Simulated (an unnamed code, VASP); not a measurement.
**One calculation of LiSi3N2, two programs**

```
Li Si N
1.0
     5.42124    0.00000    0.00000
    -2.71062    4.69493    0.00000
     0.00000    0.00000    2.96705
Li Si N
1 3 2
Direct
  0.00000 0.00000 0.00000
  0.00000 0.50000 0.50000
  0.50000 0.00000 0.50000
  0.50000 0.50000 0.50000
  0.66667 0.33333 0.00000
  0.33333 0.66667 0.00000
```

Change from the starting cell: species swapped into the NdB2Ru3 type (P6/mmm, No. 191).

Alike in both runs: task relaxation of cell and atoms; functional PBE; k mesh 6 × 6 × 6; occupations gaussian, width 0.1 eV; no spin polarisation.

|  | VASP | unnamed code |
| --- | --- | --- |
| version | VASP 6.6.1 | unnamed code |
| potentials or method | VASP PAW PBE potentials, release 64 (Li_sv, Si, N) | scalar-relativistic, plane waves, PAW |
| plane-wave cutoff (eV) | 600 | 420 |
| valence electrons in the cell | 25 | 25 |

```csv
,VASP,unnamed code,unnamed code less VASP
"gap on the k mesh at the Fermi level, each at its own relaxed structure (eV)",none,none,-
relaxed volume (Å³/atom),11.59,11.58,-0.007
relaxed length of the cell vector where the two differ most in proportion (Å),2.789,2.794,+0.0053
```

A gap of «none» marks a metal or a gap that the smearing closes.

Noted on VASP's run: the cutoff is under 1.25 times that of the potentials, so the pressure is a little rough.

Cost of the runs:

|  | VASP | unnamed code |
| --- | --- | --- |
| wall time | not given | 26 s |
| run on | 1 core | 1 thread |
| processor | virtual AMD Turin | AMD EPYC (Zen 3) |
| launch command | `mpirun -np 1 vasp_std > vasp.out` | `dft run input.yaml --threads 1 --pin off --max-ram 2560MiB --backend cpu --events-out ev --progress --plain --runs-dir out` |

Each run was timed once on a shared host, so it is rough. The unnamed code's time covers its whole relaxation, of 5 steps. The unnamed code was a development build. These times show the scale of the cost.
